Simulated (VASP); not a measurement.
# FrBr (F-43m) in VASP: notebook

FrBr is run at these levels: PBE; tasks: single point.

Program: VASP 6.6.1. These are calculated values, not measurements. Logs are shortened: lines on timing, memory, paths and dates and some standing lists are left out, and cuts for length are marked.

### 1 The cell of the first run

Symmetry: F-43m, No. 216, cubic system. The conventional cell has a = 8.862 Å, b = 8.862 Å, c = 8.862 Å, α = 90.00°, β = 90.00°, γ = 90.00°. Fr (site symmetry -43m) has 4 Br at 3.84 Å within 5.0 Å. Within 5.0 Å of Br (site symmetry -43m) lie 4 Fr at 3.84 Å.

### 2 Single point, PBE

Contents of INCAR:

```
SYSTEM = FrBr
ALGO = Normal
EDIFF = 1E-6
ENCUT = 500
GGA = PE
GGA_COMPAT = .False.
ISIF = 2
ISMEAR = 0
LASPH = .True.
LCHARG = .False.
LREAL = .False.
LWAVE = .False.
NBANDS = 15
NELM = 120
PREC = Accurate
SIGMA = 0.05
```

Contents of KPOINTS:

```
k-points
0
Gamma
  4 4 4
  0 0 0
```

Contents of POSCAR:

```
FrBr
1.0
    0.0000000000      4.4312040780      4.4312040780
    4.4312040780      0.0000000000      4.4312040780
    4.4312040780      4.4312040780      0.0000000000
Fr Br
1 1
Direct
    0.0000000000      0.0000000000      0.0000000000
    0.2500000000      0.2500000000      0.2500000000
```

Potentials or basis: VASP PAW PBE potentials, release 64 (Fr_sv, Br).

Launch:

```console
cat potpaw_PBE.64/Fr_sv/POTCAR potpaw_PBE.64/Br/POTCAR > POTCAR
mpirun -np 1 vasp_std > vasp.out
```

OUTCAR:

```text
SYSTEM = FrBr
   EDIFF = 1E-6
   ENCUT = 500
   GGA = PE
   ISIF = 2
   ISMEAR = 0
   LASPH = .True.
   LREAL = .False.
   NELM = 120
   PREC = Accurate

 ion  position               nearest neighbor table
   1  0.000  0.000  0.000-
   2  0.250  0.250  0.250-

  LATTYP: Found a face centered cubic cell.
 ALAT       =     8.8624081560

  Lattice vectors:

 A1 = (   0.0000000000,   4.4312040780,   4.4312040780)
 A2 = (   4.4312040780,   0.0000000000,   4.4312040780)
 A3 = (   4.4312040780,   4.4312040780,   0.0000000000)

Analysis of symmetry for initial positions (statically):
=====================================================================
 Subroutine PRICEL returns:
 Original cell was already a primitive cell.

 Routine SETGRP: Setting up the symmetry group for a
 face centered cubic supercell.

 Subroutine GETGRP returns: Found 24 space group operations
 (whereof 24 operations were pure point group operations)
 out of a pool of 48 trial point group operations.

The static configuration has the point symmetry T_d .

Analysis of symmetry for dynamics (positions and initial velocities):
=====================================================================
 Subroutine PRICEL returns:
 Original cell was already a primitive cell.

 Routine SETGRP: Setting up the symmetry group for a
 face centered cubic supercell.

 Subroutine GETGRP returns: Found 24 space group operations
 (whereof 24 operations were pure point group operations)
 out of a pool of 48 trial point group operations.

The dynamic configuration has the point symmetry T_d .

 Subroutine INISYM returns: Found 24 space group operations
 (whereof 24 operations are pure point group operations),
 and found     1 'primitive' translations

----------------------------------------------------------------------------------------

                                     Primitive cell

  volume of cell :     174.0184

  direct lattice vectors                    reciprocal lattice vectors
     0.000000000  4.431204078  4.431204078    -0.112836148  0.112836148  0.112836148
     4.431204078  0.000000000  4.431204078     0.112836148 -0.112836148  0.112836148
     4.431204078  4.431204078  0.000000000     0.112836148  0.112836148 -0.112836148

  length of vectors
     6.266668905  6.266668905  6.266668905     0.195437942  0.195437942  0.195437942

  position of ions in fractional coordinates (direct lattice)
     0.000000000  0.000000000  0.000000000
     0.250000000  0.250000000  0.250000000

  ion indices of the primitive-cell ions
   primitive index   ion index
                 1           1
                 2           2

----------------------------------------------------------------------------------------

 KPOINTS: k-points

Automatic generation of k-mesh.
 Grid dimensions read from file:
 generate k-points for:    4    4    4

 Generating k-lattice:

  Cartesian coordinates                     Fractional coordinates (reciprocal lattice)
    -0.028209037  0.028209037  0.028209037     0.250000000  0.000000000  0.000000000
     0.028209037 -0.028209037  0.028209037     0.000000000  0.250000000  0.000000000
     0.028209037  0.028209037 -0.028209037     0.000000000  0.000000000  0.250000000

  Length of vectors
     0.048859485  0.048859485  0.048859485

  Shift w.r.t. Gamma in fractional coordinates (k-lattice)
     0.000000000  0.000000000  0.000000000

 Subroutine IBZKPT returns following result:
 ===========================================

 Found      8 irreducible k-points:

 Following reciprocal coordinates:
            Coordinates               Weight
  0.000000  0.000000  0.000000      1.000000
  0.250000  0.000000  0.000000      8.000000
  0.500000  0.000000  0.000000      4.000000
  0.250000  0.250000  0.000000      6.000000
  0.500000  0.250000  0.000000     24.000000
 -0.250000  0.250000  0.000000     12.000000
  0.500000  0.500000  0.000000      3.000000
 -0.250000  0.500000  0.250000      6.000000
   k-points           NKPTS =      8   k-points in BZ     NKDIM =      8   number of bands    NBANDS=     15
   number of dos      NEDOS =    301   number of ions     NIONS =      2
   total plane-waves  NPLWV = 110592
   dimension x,y,z NGX =    48 NGY =   48 NGZ =   48
   dimension x,y,z NGXF=    96 NGYF=   96 NGZF=   96
   ions per type =               1   1
   NGX,Y,Z   is equivalent  to a cutoff of  12.73, 12.73, 12.73 a.u.
   NGXF,Y,Z  is equivalent  to a cutoff of  25.47, 25.47, 25.47 a.u.
 SYSTEM =  FrBr
   PREC   = accura    normal or accurate (medium, high low for compatibility)
   ISTART =      0    job   : 0-new  1-cont  2-samecut
   ICHARG =      2    charge: 1-file 2-atom 10-const
   ISPIN  =      1    spin polarized calculation?
   LNONCOLLINEAR =      F non collinear calculations
   LSORBIT =      F    spin-orbit coupling
   LASPH  =      T    aspherical Exc in radial PAW
   ENCUT  =  500.0 eV  36.75 Ry    6.06 a.u.  11.43 11.43 11.43*2*pi/ulx,y,z
   NELM   =    120;   NELMIN=  2; NELMDL= -5     # of ELM steps
   EDIFF  = 0.1E-05   stopping-criterion for ELM
   LREAL  =      F    real-space projection
   EDIFFG = 0.1E-04   stopping-criterion for IOM
   NSW    =      0    number of steps for IOM
   IBRION =     -1    ionic relax: 0-MD 1-quasi-New 2-CG
   NFREE  =      0    steps in history (QN), initial steepest desc. (CG)
   ISIF   =      2    stress and relaxation
   ISYM   =      2    0-nonsym 1-usesym 2-fastsym
   POTIM  = 0.5000    time-step for ionic-motion
   TEBEG  =    0.0;   TEEND  =   0.0 temperature during run
   PSTRESS=    0.0 pullay stress
   NELECT =      16.0000    total number of electrons
   NUPDOWN=      -1.0000    fix difference up-down
   EMIN   =  10.00;   EMAX   =-10.00  energy-range for DOS
[... 5 lines left out ...]
     AMIX     =   0.40;   BMIX     =  1.00
     AMIX_MAG =   1.60;   BMIX_MAG =  1.00
  volume/ion in A,a.u.               =      87.01       587.17
  Fermi-wavevector in a.u.,A,eV,Ry     =   0.738896  1.396310  7.428328  0.545967
  Thomas-Fermi vector in A             =   1.832928
   LORBIT       =      0    0 simple, 1 ext, 2 COOP (PROOUT), +10 PAW based schemes
   GGA     = PE    functional components
   LHFCALC =     F    Hartree Fock is set to
   AEXX    =    0.0000 exact exchange contribution
   IVDW    =     0    specifies the selected vdW correction
   LEPSILON=     F    determine dielectric tensor
   LRPA    =     F    only Hartree local field effects (RPA)
 non-spin polarized calculation
 Gauss-broadening in eV      SIGMA  =   0.05
  energy-cutoff  :      500.00
  volume of cell :      174.02
 maximum number of plane-waves:      4477
 NGX is ok and might be reduce to    48
   NGX = 23   NGY = 23   NGZ = 23

 number of electron      15.9999999 magnetization

 Free energy of the ion-electron system (eV)
  ---------------------------------------------------
  ext. energy  EPLUGINS =         0.00000000
  ---------------------------------------------------
  free energy    TOTEN  =        -5.59616770 eV

  energy without entropy =       -5.59616770  energy(sigma->0) =       -5.59616770

 E-fermi :  -2.6730     XC(G=0):  -5.0765

 val. band max:       -2.9492679740   @ k =  -0.2500   0.5000   0.2500
 cond. band min:       0.4947349218   @ k =   0.0000   0.0000   0.0000
 fundamental gap:      3.4440028958
 Fermi energy:        -2.6730302250

 k-point     1 :       0.0000    0.0000    0.0000
  band No.  band energies     occupation
      1     -24.9954      2.00000
      2     -14.7894      2.00000
      3      -8.7528      2.00000
      4      -8.7528      2.00000
      5      -8.7528      2.00000
      6      -3.0609      2.00000
      7      -3.0609      2.00000
      8      -3.0609      2.00000
      9       0.4947      0.00000
     10       3.9562      0.00000
     11       3.9562      0.00000
     12       4.4517      0.00000
     13       4.4517      0.00000
     14       4.4517      0.00000
     15       5.9882      0.00000

 k-point     2 :       0.2500    0.0000    0.0000
  band No.  band energies     occupation
      1     -24.9950      2.00000
      2     -14.7938      2.00000
      3      -8.7601      2.00000
      4      -8.7601      2.00000
      5      -8.7601      2.00000
      6      -3.1014      2.00000
      7      -3.0358      2.00000
      8      -3.0358      2.00000
      9       1.1144      0.00000
     10       3.6793      0.00000
     11       3.6793      0.00000
     12       3.8048      0.00000
     13       4.8085      0.00000
     14       4.8398      0.00000
     15       4.8398      0.00000

 k-point     3 :       0.5000    0.0000    0.0000
  band No.  band energies     occupation
      1     -24.9945      2.00000
      2     -14.7981      2.00000
      3      -8.7681      2.00000
      4      -8.7674      2.00000
      5      -8.7674      2.00000
      6      -3.1188      2.00000
      7      -3.0113      2.00000
      8      -3.0113      2.00000
      9       2.0860      0.00000
     10       2.7542      0.00000
     11       3.6742      0.00000
     12       3.6742      0.00000
     13       4.7465      0.00000
     14       4.7465      0.00000
     15       4.8796      0.00000

 k-point     4 :       0.2500    0.2500    0.0000
  band No.  band energies     occupation
      1     -24.9948      2.00000
      2     -14.7952      2.00000
      3      -8.7705      2.00000
      4      -8.7705      2.00000
      5      -8.7463      2.00000
      6      -3.1536      2.00000
      7      -3.0065      2.00000
      8      -3.0065      2.00000
      9       1.3447      0.00000
     10       2.9699      0.00000
     11       4.0227      0.00000
     12       4.3068      0.00000
     13       4.6934      0.00000
     14       4.6934      0.00000
     15       5.4545      0.00000

 k-point     5 :       0.5000    0.2500    0.0000
  band No.  band energies     occupation
      1     -24.9944      2.00000
      2     -14.7995      2.00000
      3      -8.7957      2.00000
      4      -8.7778      2.00000
      5      -8.7360      2.00000
      6      -3.1602      2.00000
      7      -2.9900      2.00000
      8      -2.9807      2.00000
      9       2.2632      0.00000
     10       2.7559      0.00000
     11       3.3517      0.00000
     12       4.0199      0.00000
     13       4.7482      0.00000
     14       4.9139      0.00000
     15       5.0714      0.00000

 k-point     6 :      -0.2500    0.2500    0.0000
  band No.  band energies     occupation
      1     -24.9945      2.00000
      2     -14.7981      2.00000
      3      -8.7948      2.00000
      4      -8.7675      2.00000
      5      -8.7401      2.00000
      6      -3.1277      2.00000
      7      -3.0098      2.00000
      8      -3.0063      2.00000
      9       1.9017      0.00000
     10       3.1926      0.00000
     11       3.3878      0.00000
     12       3.5386      0.00000
     13       4.7769      0.00000
     14       5.0057      0.00000
     15       5.2760      0.00000

 k-point     7 :       0.5000    0.5000    0.0000
  band No.  band energies     occupation
      1     -24.9942      2.00000
      2     -14.8009      2.00000
      3      -8.7881      2.00000
      4      -8.7881      2.00000
      5      -8.7400      2.00000
      6      -3.2179      2.00000
      7      -2.9500      2.00000
      8      -2.9500      2.00000
      9       2.4107      0.00000
     10       2.7035      0.00000
     11       3.6947      0.00000
     12       4.2458      0.00000
     13       4.6874      0.00000
     14       4.6874      0.00000
     15       4.9017      0.00000

 k-point     8 :      -0.2500    0.5000    0.2500
  band No.  band energies     occupation
      1     -24.9942      2.00000
      2     -14.8009      2.00000
      3      -8.8024      2.00000
      4      -8.7886      2.00000
      5      -8.7255      2.00000
      6      -3.1581      2.00000
      7      -3.0092      2.00000
      8      -2.9493      2.00000
      9       2.4330      0.00000
     10       2.7739      0.00000
     11       3.5245      0.00000
     12       4.1635      0.00000
     13       4.3570      0.00000
     14       4.6068      0.00000
     15       5.3007      0.00000

------------------------ aborting loop because EDIFF is reached ----------------------------------------

  FORCE on cell =-STRESS in cart. coord.  units (eV):
  Direction    XX          YY          ZZ          XY          YZ          ZX
  --------------------------------------------------------------------------------------
  -------------------------------------------------------------------------------------
  Total       -0.8317559     -0.8317559     -0.8317559     -0.0000000     -0.0000000     -0.0000000
  in kB       -7.6579265     -7.6579265     -7.6579265     -0.0000000     -0.0000000     -0.0000000
  external PRESSURE =      -7.6579265 kB  Pullay stress =       0.0000000 kB

 VOLUME and BASIS-vectors are now :
 -----------------------------------------------------------------------------
  energy-cutoff  :      500.00
  volume of cell :      174.02
      direct lattice vectors                 reciprocal lattice vectors
     0.000000000  4.431204078  4.431204078    -0.112836148  0.112836148  0.112836148
     4.431204078  0.000000000  4.431204078     0.112836148 -0.112836148  0.112836148
     4.431204078  4.431204078  0.000000000     0.112836148  0.112836148 -0.112836148

 POSITION                                       TOTAL-FORCE (eV/Angst)
 -----------------------------------------------------------------------------------
      0.00000      0.00000      0.00000         0.000000      0.000000     -0.000000
      2.21560      2.21560      2.21560        -0.000000     -0.000000      0.000000
 -----------------------------------------------------------------------------------
    total drift:                               -0.000000     -0.000000     -0.000000

  FREE ENERGIE OF THE ION-ELECTRON SYSTEM (eV)
  ---------------------------------------------------
  free  energy   TOTEN  =        -5.5961676972 eV

  energy  without entropy=       -5.5961676972  energy(sigma->0) =       -5.59616770
```

Run time: 21 s. Hardware: 1 thread of Intel Xeon 6975P-C (Granite Rapids), shared host; peak memory 0.33 GiB.

What came out:

```yaml
Free_energy: -5.5962 eV
Pressure: -0.8 GPa
Band_gap_on_the_k_mesh: 3.44 eV (least direct gap 3.56 eV)
```

Levels at points of the mesh, in eV from the valence-band top:
| k point | band 4 | band 5 | band 6 | band 7 | band 8 | band 9 | band 10 | band 11 | band 12 | band 13 |
| --- | --- | --- | --- | --- | --- | --- | --- | --- | --- | --- |
| (0.00, 0.00, 0.00) | -5.80 | -5.80 | -0.11 | -0.11 | -0.11 | 3.44 | 6.91 | 6.91 | 7.40 | 7.40 |
| (0.50, 0.00, 0.00) | -5.82 | -5.82 | -0.17 | -0.06 | -0.06 | 5.04 | 5.70 | 6.62 | 6.62 | 7.70 |
| (0.50, 0.50, 0.00) | -5.84 | -5.79 | -0.27 | 0.00 | 0.00 | 5.36 | 5.65 | 6.64 | 7.20 | 7.64 |

Caveat: spin-orbit coupling is left out, which moves the levels of the heavy elements. A k mesh can miss the band edges.

(Continued in part 2 of 2.)
